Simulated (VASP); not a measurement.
SnSe2: single point with PBE

The system is SnSe2.

```
CELL_PARAMETERS angstrom
3.81100 0.00000 0.00000
-1.90550 3.30042 0.00000
0.00000 0.00000 5.93147
ATOMIC_POSITIONS crystal
Sn 0.00000 0.00000 0.00000
Se 0.33333 0.66667 0.24900
Se 0.66667 0.33333 0.75100
```

```json
{
  "Program": "VASP 6.6.1",
  "Task": "single point",
  "Functional": "PBE",
  "Potentials or basis": "VASP PAW PBE potentials, release 64 (Sn_d, Se)",
  "Cutoff": "500 eV",
  "k mesh": "6 × 6 × 4",
  "Occupations": "gaussian, width 0.02 eV",
  "Spin": "no spin polarisation",
  "Dipole correction": "no",
  "Further INCAR settings": "ALGO = Normal; EDIFF = 1e-06; NBANDS = 20"
}
```

```
Pressure               : 8.5 GPa
Largest force          : 1.312 eV/Å
Band gap on the k mesh : 0.62 eV (least direct gap 0.84 eV)
```

Forces in eV/Å, atoms in the order of the input:
```
Sn   0.000  0.000  0.000
Se   0.000  0.000  1.312
Se   0.000  0.000 -1.312
```

Stress tensor (GPa, compression positive):
```
 7.57  0.00  0.00
 0.00  7.57  0.00
 0.00  0.00 10.51
```

Levels at points of the mesh, in eV from the valence-band top:
| k point | band 9 | band 10 | band 11 | band 12 | band 13 | band 14 | band 15 | band 16 | band 17 | band 18 |
| --- | --- | --- | --- | --- | --- | --- | --- | --- | --- | --- |
| (0.00, 0.00, 0.00) | -1.11 | -1.11 | -0.80 | -0.80 | 0.00 | 0.84 | 2.53 | 4.37 | 4.37 | 8.15 |
| (0.50, 0.00, 0.00) | -4.81 | -3.21 | -3.19 | -1.45 | -0.56 | 0.93 | 3.57 | 5.25 | 5.33 | 7.60 |
| (0.00, 0.00, 0.50) | -2.27 | -1.21 | -1.21 | -0.61 | -0.61 | 2.20 | 2.56 | 4.03 | 4.03 | 7.99 |
| (0.50, 0.00, 0.50) | -5.35 | -2.99 | -2.16 | -1.13 | -1.03 | 0.82 | 4.07 | 4.78 | 5.74 | 6.37 |

It took 44 s on 1 thread of Intel Xeon 8481C, with other jobs on the host, peak memory 0.19 GiB.

Caveat: the cell stands under pressure; semilocal functionals underestimate gaps, and a narrow one can read as zero; spin-orbit coupling is left out, which moves the levels of the heavy elements; this functional lacks dispersion, which binds layers or chains, so the pressure and a relaxed spacing across them are unreliable; forces of over 1 eV/Å act on the atoms, so gaps and moduli don't describe the material at rest. A k mesh can miss the band edges.
